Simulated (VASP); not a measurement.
Input of a VASP 6.6.1 run:

The input INCAR:

```
SYSTEM = Cl
ALGO     = Normal         ! electronic algorithm
EDIFF    = 1E-6           ! SCF threshold, eV
ENCUT    = 520            ! plane-wave cutoff, eV
GGA      = PS             ! functional
ISIF     = 2              ! what is computed and relaxed
ISMEAR   = -1             ! smearing method
LASPH    = .TRUE.         ! aspherical terms in the spheres
LCHARG   = .FALSE.        ! write CHGCAR
LREAL    = .FALSE.        ! projectors in reciprocal space
LWAVE    = .FALSE.        ! write WAVECAR
NBANDS   = 14             ! bands
NELM     = 80             ! most SCF steps
PREC     = Accurate       ! precision mode
SIGMA    = 0.01           ! smearing width, eV
```

The input KPOINTS:

```
k-points
0
G
  1 1 1
  0 0 0
```

File POSCAR:

```
Cl
1.0
   12.0000000000      0.0000000000      0.0000000000
    0.0000000000     12.3000000000      0.0000000000
    0.0000000000      0.0000000000     12.6000000000
Cl
2
Direct
    0.5000000000      0.5000000000      0.4210644039
    0.5000000000      0.5000000000      0.5789355961
```

Potentials or basis: VASP PAW PBE potentials, release 64 (Cl).

Launch:

```bash
$ cat potpaw_PBE.64/Cl/POTCAR > POTCAR
$ mpirun -np 1 vasp_gam > vasp.out
```

Problem. What does it give for the largest force?

Solution. 0.175 eV/Å.

Problem. Estimate the gap between the frontier levels.

Solution. 3.06 eV.

Forces on the atoms (eV/Å):
```
Cl   0.000  0.000  0.175
Cl   0.000  0.000 -0.175
```

Caveat: the PAW data sets were made with another functional, which shifts forces and pressure a little.

Run time: the PBEsol single point behind this (2 atoms in its input) took 88 s (wall time) on one MPI rank of Intel Xeon Platinum 8488C (Sapphire Rapids). The host was shared, so the time is rough.
